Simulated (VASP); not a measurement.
Wanted: the native input for a VASP 6.6.1 run.

| Property | Result |
| --- | --- |
| Task | relaxation of the atoms |
| Functional | PBEsol |
| Potentials or basis | VASP PAW PBE potentials, release 64 (Sb, H) |
| Cutoff | 520 eV |
| k mesh | 9 × 7 × 1 |
| Occupations | gaussian, width 0.1 eV |
| Spin | no spin polarisation |
| Dipole correction | yes |
| Atoms held fixed (from 0) | [0, 1] |
| Further INCAR settings | ALGO = Normal; EDIFF = 1e-06; IBRION = 2; EDIFFG = -0.03; NSW = 90 |

The structure of Sb4H lies in POSCAR:

```
Sb4H
1.0
    3.0617437794      0.0000000000      0.0000000000
    0.0000000000      4.3299595773      0.0000000000
    0.0000000000      0.0000000000     25.4949393660
Sb H
4 1
Selective dynamics
Direct
    0.0000000000      0.5000000000      0.3333994986  F F F
    0.0000000000      0.0000000000      0.4183175192  F F F
    0.0000000000      0.5000000000      0.5127236439  T T T
    0.0000000000      0.0000000000      0.5876401211  T T T
    0.5000000000      0.0000000000      0.6166654892  T T T
```

The input as run:

INCAR

```
PREC = Accurate
ENCUT = 520
EDIFF = 1E-6
ISMEAR = 0
SIGMA = 0.1
LREAL = F
LASPH = T
NELM = 100
ALGO = Normal
ISIF = 2
LWAVE = F
LCHARG = F
LDIPOL = T
IDIPOL = 3
DIPOL = 0.5 0.5 0.494
GGA = PS
IBRION = 2
NSW = 90
EDIFFG = -0.03
```

KPOINTS

```
regular mesh
0
Gamma
  9 7 1
```

Potentials or basis: VASP PAW PBE potentials, release 64 (Sb, H).

The run is started by

```sh
$ cat potpaw_PBE.64/Sb/POTCAR potpaw_PBE.64/H/POTCAR > POTCAR
$ mpirun -np 1 vasp_std > vasp.out
```

Results of the run:

```yaml
Energy_gained_by_relaxing: 118.4 meV/atom
Ionic_steps: 18
Band_gap_on_the_k_mesh: zero (an odd number of electrons rules out a gap without spin polarisation)
```

Caveat: spin-orbit coupling is left out, which moves the levels of the heavy elements; an odd number of electrons without spin polarisation forces a metal; a magnetic or distorted state may lie lower.

Wall time 17 min on 1 thread of Intel(R) Xeon(R) Platinum 8488C (Sapphire Rapids) (shared host), peak memory 0.47 GiB.
